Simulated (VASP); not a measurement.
# Zn2N (I4/mmm) in VASP: further runs

Runs on Zn2N. Level: PBE. Tasks: single point.

Everything below comes from runs of VASP 6.6.1. Logs are shortened: lines on timing, memory, paths and dates and some standing lists are left out, and cuts for length are marked.

### Step 1. The cell of the first run

It takes space group I4/mmm (No. 139, tetragonal). The conventional cell has a = 2.733 Å, b = 2.733 Å, c = 9.433 Å, α = 90.00°, β = 90.00°, γ = 90.00°. Within 3.1 Å of Zn (site symmetry 4mm) lie 4 N at 2.31 Å and 9 Zn at 2.53 to 2.91 Å. Within 3.1 Å of N (site symmetry 4/mmm) lie 8 Zn at 2.31 Å and 4 N at 2.73 Å.

### Step 2. Single point, PBE

INCAR

```
SYSTEM = Zn2N
PREC = Accurate ; ENCUT = 600
EDIFF = 1E-6 ; ISMEAR = 0
SIGMA = 0.1 ; LREAL = .False.
LASPH = .True. ; NELM = 120
ALGO = Normal ; ISIF = 2
LWAVE = .False. ; LCHARG = .False.
GGA = PE ; NBANDS = 22
GGA_COMPAT = .False.
```

KPOINTS

```
regular mesh
0
Gamma
  8 8 8
  0 0 0
```

POSCAR

```
Zn2N
1.0
   -1.3665190325      1.3665190325      4.7163380525
    1.3665190325     -1.3665190325      4.7163380525
    1.3665190325      1.3665190325     -4.7163380525
Zn N
2 1
Direct
    0.6343591554      0.6343591554      0.0000000000
    0.3656408446      0.3656408446      0.0000000000
    0.0000000000      0.0000000000      0.0000000000
```

Potentials or basis: VASP PAW PBE potentials, release 64 (Zn, N).

Launch:

```bash
> cat potpaw_PBE.64/Zn/POTCAR potpaw_PBE.64/N/POTCAR > POTCAR
> mpirun -np 1 vasp_std > vasp.out
```

OUTCAR:

```text
SYSTEM = Zn2N
   PREC = Accurate
   ENCUT = 600
   EDIFF = 1E-6
   ISMEAR = 0
   LREAL = .False.
   LASPH = .True.
   NELM = 120
   ISIF = 2
   GGA = PE

 ion  position               nearest neighbor table
   1  0.634  0.634  0.000-   3 2.31   3 2.31   3 2.31   3 2.31   2 2.53   2 2.91   2 2.91   2 2.91
                             2 2.91
   2  0.366  0.366  0.000-   3 2.31   3 2.31   3 2.31   3 2.31   1 2.53   1 2.91   1 2.91   1 2.91
                             1 2.91
   3  0.000  0.000  0.000-   1 2.31   1 2.31   1 2.31   2 2.31   1 2.31   2 2.31   2 2.31   2 2.31

  LATTYP: Found a body centered tetragonal cell.
 ALAT       =     2.7330380650
 C/A-ratio  =     3.4513518951

  Lattice vectors:

 A1 = (  -1.3665190325,   1.3665190325,   4.7163380525)
 A2 = (   1.3665190325,  -1.3665190325,   4.7163380525)
 A3 = (   1.3665190325,   1.3665190325,  -4.7163380525)

Analysis of symmetry for initial positions (statically):
=====================================================================
 Subroutine PRICEL returns:
 Original cell was already a primitive cell.

 Routine SETGRP: Setting up the symmetry group for a
 body centered tetragonal supercell.

 Subroutine GETGRP returns: Found 16 space group operations
 (whereof 16 operations were pure point group operations)
 out of a pool of 16 trial point group operations.

The static configuration has the point symmetry D_4h.

Analysis of symmetry for dynamics (positions and initial velocities):
=====================================================================
 Subroutine PRICEL returns:
 Original cell was already a primitive cell.

 Routine SETGRP: Setting up the symmetry group for a
 body centered tetragonal supercell.

 Subroutine GETGRP returns: Found 16 space group operations
 (whereof 16 operations were pure point group operations)
 out of a pool of 16 trial point group operations.

The dynamic configuration has the point symmetry D_4h.

 Subroutine INISYM returns: Found 16 space group operations
 (whereof 16 operations are pure point group operations),
 and found     1 'primitive' translations

----------------------------------------------------------------------------------------

                                     Primitive cell

  volume of cell :      35.2287

  direct lattice vectors                    reciprocal lattice vectors
    -1.366519033  1.366519033  4.716338053     0.000000000  0.365893184  0.106014453
     1.366519033 -1.366519033  4.716338053     0.365893184  0.000000000  0.106014453
     1.366519033  1.366519033 -4.716338053     0.365893184  0.365893184  0.000000000

  length of vectors
     5.096919968  5.096919968  5.096919968     0.380942104  0.380942104  0.517451103

  position of ions in fractional coordinates (direct lattice)
     0.634359155  0.634359155  0.000000000
     0.365640845  0.365640845  0.000000000
     0.000000000  0.000000000  0.000000000

  ion indices of the primitive-cell ions
   primitive index   ion index
                 1           1
                 2           2
                 3           3

----------------------------------------------------------------------------------------

 KPOINTS: regular mesh

Automatic generation of k-mesh.
 Grid dimensions read from file:
 generate k-points for:    8    8    8

 Generating k-lattice:

  Cartesian coordinates                     Fractional coordinates (reciprocal lattice)
     0.000000000  0.045736648  0.013251807     0.125000000  0.000000000  0.000000000
     0.045736648  0.000000000  0.013251807     0.000000000  0.125000000  0.000000000
     0.045736648  0.045736648  0.000000000     0.000000000  0.000000000  0.125000000

  Length of vectors
     0.047617763  0.047617763  0.064681388

  Shift w.r.t. Gamma in fractional coordinates (k-lattice)
     0.000000000  0.000000000  0.000000000

 Subroutine IBZKPT returns following result:
 ===========================================

 Found     59 irreducible k-points:

 Following reciprocal coordinates:
            Coordinates               Weight
  0.000000  0.000000  0.000000      1.000000
  0.125000  0.000000  0.000000      8.000000
  0.250000  0.000000  0.000000      8.000000
  0.375000  0.000000 -0.000000      8.000000
  0.500000  0.000000  0.000000      4.000000
  0.125000  0.125000  0.000000      8.000000
[... 16 lines left out ...]
  0.250000  0.125000  0.125000     16.000000
  0.375000  0.125000  0.125000      8.000000
 [... further k-points ...]
   k-points           NKPTS =     59   k-points in BZ     NKDIM =     59   number of bands    NBANDS=     22
   number of dos      NEDOS =    301   number of ions     NIONS =      3
   total plane-waves  NPLWV =  74088
   dimension x,y,z NGX =    42 NGY =   42 NGZ =   42
   dimension x,y,z NGXF=    84 NGYF=   84 NGZF=   84
   ions per type =               2   1
   NGX,Y,Z   is equivalent  to a cutoff of  13.70, 13.70, 13.70 a.u.
   NGXF,Y,Z  is equivalent  to a cutoff of  27.40, 27.40, 27.40 a.u.
 SYSTEM =  Zn2N
   PREC   = accura    normal or accurate (medium, high low for compatibility)
   ISTART =      0    job   : 0-new  1-cont  2-samecut
   ICHARG =      2    charge: 1-file 2-atom 10-const
   ISPIN  =      1    spin polarized calculation?
   LNONCOLLINEAR =      F non collinear calculations
   LSORBIT =      F    spin-orbit coupling
   LASPH  =      T    aspherical Exc in radial PAW
   ENCUT  =  600.0 eV  44.10 Ry    6.64 a.u.  10.18 10.18 10.18*2*pi/ulx,y,z
   NELM   =    120;   NELMIN=  2; NELMDL= -5     # of ELM steps
   EDIFF  = 0.1E-05   stopping-criterion for ELM
   LREAL  =      F    real-space projection
   EDIFFG = 0.1E-04   stopping-criterion for IOM
   NSW    =      0    number of steps for IOM
   IBRION =     -1    ionic relax: 0-MD 1-quasi-New 2-CG
   NFREE  =      0    steps in history (QN), initial steepest desc. (CG)
   ISIF   =      2    stress and relaxation
   ISYM   =      2    0-nonsym 1-usesym 2-fastsym
   POTIM  = 0.5000    time-step for ionic-motion
   TEBEG  =    0.0;   TEEND  =   0.0 temperature during run
   PSTRESS=    0.0 pullay stress
   NELECT =      29.0000    total number of electrons
   NUPDOWN=      -1.0000    fix difference up-down
   EMIN   =  10.00;   EMAX   =-10.00  energy-range for DOS
   EFERMI =   0.00;   METHOD = LEGACY
   ISMEAR =     0;   SIGMA  =   0.10  broadening in eV -4-tet -1-fermi 0-gaus
   EFERMI_NEDOS =   21; number of points for ismear=-14 and -15
   IALGO  =     38    algorithm
   IMIX   =      4    mixing-type and parameters
     AMIX     =   0.40;   BMIX     =  1.00
     AMIX_MAG =   1.60;   BMIX_MAG =  1.00
  volume/ion in A,a.u.               =      11.74        79.24
  Fermi-wavevector in a.u.,A,eV,Ry     =   1.534295  2.899396 32.028926  2.354060
  Thomas-Fermi vector in A             =   2.641242
   LORBIT       =      0    0 simple, 1 ext, 2 COOP (PROOUT), +10 PAW based schemes
   GGA     = PE    functional components
   LHFCALC =     F    Hartree Fock is set to
   AEXX    =    0.0000 exact exchange contribution
   IVDW    =     0    specifies the selected vdW correction
   LEPSILON=     F    determine dielectric tensor
   LRPA    =     F    only Hartree local field effects (RPA)
 non-spin polarized calculation
 Gauss-broadening in eV      SIGMA  =   0.10
  energy-cutoff  :      600.00
  volume of cell :       35.23
 maximum number of plane-waves:      1207
 NGX is ok and might be reduce to    42
   NGX = 21   NGY = 21   NGZ = 21

 number of electron      29.0000003 magnetization

 Free energy of the ion-electron system (eV)
  ---------------------------------------------------
  ext. energy  EPLUGINS =         0.00000000
  ---------------------------------------------------
  free energy    TOTEN  =        -8.27408968 eV

  energy without entropy =       -8.26438048  energy(sigma->0) =       -8.26923508

 E-fermi :   3.8105     XC(G=0): -12.0576

 val. band max:        3.8095357049   @ k =   0.3750   0.1250   0.1250
 cond. band min:       3.8276735852   @ k =   0.5000   0.1250   0.0000
 fundamental gap:      0.0181378803
 Fermi energy:         3.8104972064

 k-point     1 :       0.0000    0.0000    0.0000
  band No.  band energies     occupation
      1     -11.9697      2.00000
      2      -4.5177      2.00000
      3      -3.9472      2.00000
      4      -3.8569      2.00000
      5      -3.7859      2.00000
      6      -3.3118      2.00000
[... 14 lines left out ...]
     21      18.0205      0.00000
     22      19.7216      0.00000

 k-point     2 :       0.1250    0.0000    0.0000
  band No.  band energies     occupation
      1     -11.7632      2.00000
      2      -4.3924      2.00000
      3      -3.9251      2.00000
      4      -3.8633      2.00000
      5      -3.7734      2.00000
      6      -3.5744      2.00000
[... 14 lines left out ...]
     21      18.9536      0.00000
     22      20.2509      0.00000

 k-point     3 :       0.2500    0.0000    0.0000
  band No.  band energies     occupation
      1     -11.2028      2.00000
      2      -4.3552      2.00000
      3      -4.0298      2.00000
      4      -3.7775      2.00000
      5      -3.6403      2.00000
      6      -3.4206      2.00000
[... 14 lines left out ...]
     21      18.5550      0.00000
     22      19.3005      0.00000
[... 476 lines left out ...]
 k-point    23 :       0.2500    0.1250    0.1250
  band No.  band energies     occupation
      1      -9.9336      2.00000
      2      -4.1928      2.00000
      3      -3.9483      2.00000
      4      -3.8614      2.00000
      5      -3.6763      2.00000
      6      -3.5143      2.00000
[... 14 lines left out ...]
     21      15.2042      0.00000
     22      18.4755      0.00000

 k-point    24 :       0.3750    0.1250    0.1250
  band No.  band energies     occupation
      1      -9.6341      2.00000
      2      -4.3241      2.00000
      3      -4.0658      2.00000
      4      -3.8919      2.00000
      5      -3.7006      2.00000
      6      -3.5036      2.00000
[... 14 lines left out ...]
     21      13.9692      0.00000
     22      17.4895      0.00000

 [... further k-points ...]

------------------------ aborting loop because EDIFF is reached ----------------------------------------

  FORCE on cell =-STRESS in cart. coord.  units (eV):
  Direction    XX          YY          ZZ          XY          YZ          ZX
  --------------------------------------------------------------------------------------
  -------------------------------------------------------------------------------------
  Total        0.0743874      0.0743874      0.1478366      0.0000000      0.0000000     -0.0000000
  in kB        3.3830907      3.3830907      6.7235119      0.0000000      0.0000000     -0.0000000
  external PRESSURE =       4.4965644 kB  Pullay stress =       0.0000000 kB

 VOLUME and BASIS-vectors are now :
 -----------------------------------------------------------------------------
  energy-cutoff  :      600.00
  volume of cell :       35.23
      direct lattice vectors                 reciprocal lattice vectors
    -1.366519033  1.366519033  4.716338053     0.000000000  0.365893184  0.106014453
     1.366519033 -1.366519033  4.716338053     0.365893184  0.000000000  0.106014453
     1.366519033  1.366519033 -4.716338053     0.365893184  0.365893184  0.000000000

 POSITION                                       TOTAL-FORCE (eV/Angst)
 -----------------------------------------------------------------------------------
      0.00000      0.00000      5.98370        -0.000000     -0.000000      0.034622
      0.00000      0.00000      3.44897        -0.000000     -0.000000     -0.034622
      0.00000      0.00000      0.00000         0.000000      0.000000     -0.000000
 -----------------------------------------------------------------------------------
    total drift:                                0.000000     -0.000000      0.000000

  FREE ENERGIE OF THE ION-ELECTRON SYSTEM (eV)
  ---------------------------------------------------
  free  energy   TOTEN  =        -8.2740896797 eV

  energy  without entropy=       -8.2643804800  energy(sigma->0) =       -8.26923508
```

It took 4.3 min on 1 thread of Intel Xeon 8481C, shared host; peak memory 0.27 GiB.

What came out:

```
Free energy            : -8.2741 eV
Pressure               : 0.4 GPa
Largest force          : 0.035 eV/Å
Band gap on the k mesh : zero (an odd number of electrons rules out a gap without spin polarisation)
```

Forces on the atoms (eV/Å):
```
Zn   0.000  0.000  0.035
Zn   0.000  0.000 -0.035
N    0.000  0.000  0.000
```

### Step 3. Single point, PBE

This run uses another cell than the first one, of 11.32 Å³/atom.

INCAR

```
SYSTEM = Zn2N
PREC = Accurate
ENCUT = 600
EDIFF = 1E-6
ISMEAR = 0
SIGMA = 0.1
LREAL = .FALSE.
LASPH = .TRUE.
NELM = 120
ALGO = Normal
ISIF = 2
LWAVE = .FALSE.
LCHARG = .FALSE.
GGA = PE
NBANDS = 22
GGA_COMPAT = .FALSE.
```

KPOINTS

```
Automatic mesh
0
G
  8 8 8
  0 0 0
```

POSCAR

```
Zn2N
1.0
   -1.5124674917      1.5124674917      3.7102718156
    1.5124674917     -1.5124674917      3.7102718156
    1.5124674917      1.5124674917     -3.7102718156
Zn N
2 1
Direct
    0.6650000000      0.6650000000      0.0000000000
    0.3350000000      0.3350000000      0.0000000000
    0.0000000000      0.0000000000      0.0000000000
```

Potentials or basis: VASP PAW PBE potentials, release 64 (Zn, N).

Launch:

```bash
> cat potpaw_PBE.64/Zn/POTCAR potpaw_PBE.64/N/POTCAR > POTCAR
> mpirun -np 1 vasp_std > vasp.out
```

OUTCAR:

```text
SYSTEM = Zn2N
   PREC = Accurate
   ENCUT = 600
   EDIFF = 1E-6
   ISMEAR = 0
   LREAL = .FALSE.
   LASPH = .TRUE.
   NELM = 120
   ISIF = 2
   GGA = PE

 ion  position               nearest neighbor table
   1  0.665  0.665  0.000-   2 2.45   2 2.48   2 2.48   2 2.48   2 2.48
   2  0.335  0.335  0.000-   1 2.45   1 2.48   1 2.48   1 2.48   1 2.48
   3  0.000  0.000  0.000-

  LATTYP: Found a body centered tetragonal cell.
 ALAT       =     3.0249349834
 C/A-ratio  =     2.4531250000

  Lattice vectors:

[... 791 lines left out ...]

  FORCE on cell =-STRESS in cart. coord.  units (eV):
  Direction    XX          YY          ZZ          XY          YZ          ZX
  --------------------------------------------------------------------------------------
  -------------------------------------------------------------------------------------
  Total        1.0637066      1.0637066      1.0294520      0.0000000     -0.0000000      0.0000000
  in kB       50.1989507     50.1989507     48.5823873      0.0000000     -0.0000000      0.0000000
  external PRESSURE =      49.6600962 kB  Pullay stress =       0.0000000 kB

 VOLUME and BASIS-vectors are now :
 -----------------------------------------------------------------------------
  energy-cutoff  :      600.00
  volume of cell :       33.95
      direct lattice vectors                 reciprocal lattice vectors
    -1.512467492  1.512467492  3.710271816     0.000000000  0.330585618  0.134761016
     1.512467492 -1.512467492  3.710271816     0.330585618  0.000000000  0.134761016
     1.512467492  1.512467492 -3.710271816     0.330585618  0.330585618  0.000000000

 POSITION                                       TOTAL-FORCE (eV/Angst)
 -----------------------------------------------------------------------------------
      0.00000      0.00000      4.93466         0.000000      0.000000     -1.268421
      0.00000      0.00000      2.48588         0.000000      0.000000      1.268421
      0.00000      0.00000      0.00000        -0.000000     -0.000000     -0.000000
 -----------------------------------------------------------------------------------
    total drift:                               -0.000000     -0.000000      0.000000

  FREE ENERGIE OF THE ION-ELECTRON SYSTEM (eV)
  ---------------------------------------------------
  free  energy   TOTEN  =        -7.7295404622 eV

  energy  without entropy=       -7.7250190711  energy(sigma->0) =       -7.72727977
```

Wall time 42 s (1 thread of Intel Xeon 8481C, shared host); peak memory 0.23 GiB.

What came out:

| Item | Value |
| --- | --- |
| Free energy | -7.7295 eV |
| Pressure | 5.0 GPa |
| Largest force | 1.268 eV/Å |
| Band gap on the k mesh | zero (an odd number of electrons rules out a gap without spin polarisation) |

Forces on the atoms (eV/Å):
```
Zn   0.000  0.000 -1.268
Zn   0.000  0.000  1.268
N    0.000  0.000  0.000
```

Stress tensor (GPa, compression positive):
```
5.02 0.00 0.00
0.00 5.02 0.00
0.00 0.00 4.86
```

Caveat: the cell stands under pressure; forces of over 1 eV/Å act on the atoms, so gaps and moduli don't describe the material at rest.

The gap in the log of VASP goes by the Fermi energy; the results here count the filled bands.